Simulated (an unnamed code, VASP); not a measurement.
MoSe: VASP beside the unnamed code

```
Mo Se
1.0
     3.73153    0.00000    0.00000
     0.00000    3.73153    0.00000
     0.00000    0.00000    3.73153
Mo Se
1 1
Cartesian
  0.0000 0.0000 0.0000
  1.8658 1.8658 1.8658
```

Alike in both runs: task single point; functional r2SCAN; k mesh 12 × 12 × 12; occupations gaussian, width 0.1 eV; no spin polarisation; Hubbard terms Mo d U = 4.38 eV.

|  | VASP | unnamed code |
| --- | --- | --- |
| version | VASP 6.6.1 | unnamed code |
| potentials or method | VASP PAW PBE potentials, release 64 (Mo_sv, Se) | scalar-relativistic, plane waves, PAW |
| plane-wave cutoff (eV) | 550 | 500 |
| valence electrons in the cell | 20 | 30 |

```tsv
	VASP	unnamed code	unnamed code less VASP
gap on the k mesh at the Fermi level (eV)	0.82	0.68	-0.136
least direct gap on the mesh (eV)	1.68	1.50	-0.176
pressure (GPa)	-15.7	-15.2	+0.51
```

VASP's potentials were made for PBE, not for r2SCAN. The programs project onto different local orbitals, so the same U acts differently, and such runs can settle in different states. VASP's potentials hold 20 valence electrons a cell and the unnamed code's 30, so a difference there can come from the potentials and not from the codes. The unnamed code's warnings: negative dielectric reading.

How long it took:

|  | VASP | unnamed code |
| --- | --- | --- |
| wall time | not given | 44 s |
| run on | 1 core | 1 thread |
| processor | virtual AMD Turin | AMD EPYC 7R43 (Zen 3) |
| launch command | `mpirun -np 1 vasp_std > vasp.out` | `dft run input.yaml --threads 1 --pin off --max-ram 2560MiB --backend cpu --events-out ev --progress --plain --runs-dir out` |

Each time is that of a single run on a shared host, so it is rough. A run may also have computed things that aren't shown. The unnamed code was a development build.
